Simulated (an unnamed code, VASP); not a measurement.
## Two plane-wave programs on P

Contents of POSCAR:

```
P
1.0
    3.4804425005      0.0000000000      0.0000000000
   -1.7402212502      3.0141516218      0.0000000000
    0.0000000000      0.0000000000     11.2251140089
P
4
Direct
    0.0000000000      0.0000000000      0.0000000000
    0.0000000000      0.0000000000      0.5000000000
    0.3333333333      0.6666666667      0.7500000000
    0.6666666667      0.3333333333      0.2500000000
```

Contents of INCAR.step1:

```
PREC     = Accurate       # precision mode
ENCUT    = 600            # plane-wave cutoff, eV
ISMEAR   = 0              # smearing method
SIGMA    = 0.1            # smearing width, eV
LREAL    = False          # projectors in reciprocal space
LASPH    = True           # aspherical terms in the spheres
NELM     = 60             # most SCF steps
GGA      = PE             # functional
ALGO     = Normal         # electronic algorithm
EDIFF    = 1E-4           # SCF threshold, eV
LWAVE    = True           # write WAVECAR
LCHARG   = False          # write CHGCAR
```

File INCAR.step2:

```
PREC     = Accurate       # precision mode
ENCUT    = 600            # plane-wave cutoff, eV
EDIFF    = 1E-7           # SCF threshold, eV
ISMEAR   = 0              # smearing method
SIGMA    = 0.1            # smearing width, eV
LREAL    = False          # projectors in reciprocal space
LASPH    = True           # aspherical terms in the spheres
NELM     = 60             # most SCF steps
ALGO     = Normal         # electronic algorithm
ISIF     = 3              # what is computed and relaxed
LWAVE    = False          # write WAVECAR
LCHARG   = False          # write CHGCAR
METAGGA  = R2SCAN         # meta-GGA
LMIXTAU  = True         
IBRION   = 2              # ionic algorithm
NSW      = 90             # ionic steps
EDIFFG   = -0.04          # ionic threshold
ISTART   = 1
```

File KPOINTS:

```
Automatic mesh
0
Gamma
  6 6 2
```

Input for the unnamed code:

```yaml
crystal:
  lattice:
    - [3.4804425005, 0.0, 0.0]
    - [-1.7402212502, 3.0141516218, 0.0]
    - [0.0, 0.0, 11.2251140089]
  atoms:
    - { symbol: P, position: [0.0, 0.0, 0.0] }
    - { symbol: P, position: [0.0, 0.0, 0.5] }
    - { symbol: P, position: [0.3333333333, 0.6666666667, 0.75] }
    - { symbol: P, position: [0.6666666667, 0.3333333333, 0.25] }
basis:
  ecutwfc: 500
kpoints:
  mp_grid: { grid: [6, 6, 2] }
hamiltonian:
  xc: r2scan
scf:
  occupations: { method: gaussian, width: 0.1 }
  lower_state_search: "off"
output:
  forces: true
  stress: true
  eigenvalues: true
relax:
  adjacent_minimum: "off"
  f_tol: 0.04
  max_steps: 70
  cell: { stress_tol: 0.4 }
```

Alike in both runs: task relaxation of cell and atoms; functional r2SCAN; k mesh 6 × 6 × 2; occupations gaussian, width 0.1 eV; no spin polarisation.

```csv
,VASP,unnamed code
version,VASP 6.6.1,unnamed code
potentials or method,"VASP PAW PBE potentials, release 64 (P)","scalar-relativistic, plane waves, PAW"
plane-wave cutoff (eV),600,500
valence electrons in the cell,20,20
```

```tsv
	VASP	unnamed code	unnamed code less VASP
gap on the k mesh at the Fermi level, each at its own relaxed structure (eV)	none	none	-
relaxed volume (Å³/atom)	14.76	14.74	-0.024
relaxed length of the cell vector where the two differ most in proportion (Å)	2.707	2.706	-0.0016
```

VASP's potentials were made for PBE, not for r2SCAN. A gap of «none» marks a metal or a gap that the smearing closes.

Noted on VASP's run: the volume moved by over 15 %.
